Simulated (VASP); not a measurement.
Here is a VASP 6.6.1 calculation.

The input INCAR:

```
SYSTEM = CrN
ALGO = Normal
EDIFF = 1E-6
ENCUT = 520
GGA = PS
ISIF = 2
ISMEAR = 0
LASPH = .TRUE.
LCHARG = .TRUE.
LELF = .TRUE.
LREAL = .FALSE.
LVHAR = .TRUE.
LWAVE = .FALSE.
NBANDS = 16
NELM = 100
PREC = Accurate
SIGMA = 0.15
```

KPOINTS

```
k-points
0
G
  21 21 18
  0 0 0
```

File POSCAR:

```
CrN
1.0
    2.5381963840      0.0000000000      0.0000000000
   -1.2690981920      2.1981425483      0.0000000000
    0.0000000000      0.0000000000      2.5789430800
Cr N
1 1
Direct
    0.6666666667      0.3333333333      0.5000000000
    0.3333333333      0.6666666667      0.0000000000
```

Potentials or basis: VASP PAW PBE potentials, release 64 (Cr_pv, N).

Run with:

```console
$ cat potpaw_PBE.64/Cr_pv/POTCAR potpaw_PBE.64/N/POTCAR > POTCAR
$ mpirun -np 1 vasp_std > vasp.out
```

(1) Predict the pressure.

Results:

(1) 35.6 GPa.

Caveat: the cell differs from its parent crystal (strain -0.050 along x and y, +0.000 along z); the PAW data sets were made with another functional, which shifts forces and pressure a little; the run has no spin polarisation.

Time and hardware: the PBEsol single point behind this (2 atoms in its input) needed 38 s on one MPI rank of Intel Xeon 6975P-C (Granite Rapids). The host was shared with other jobs, which can slow a run.
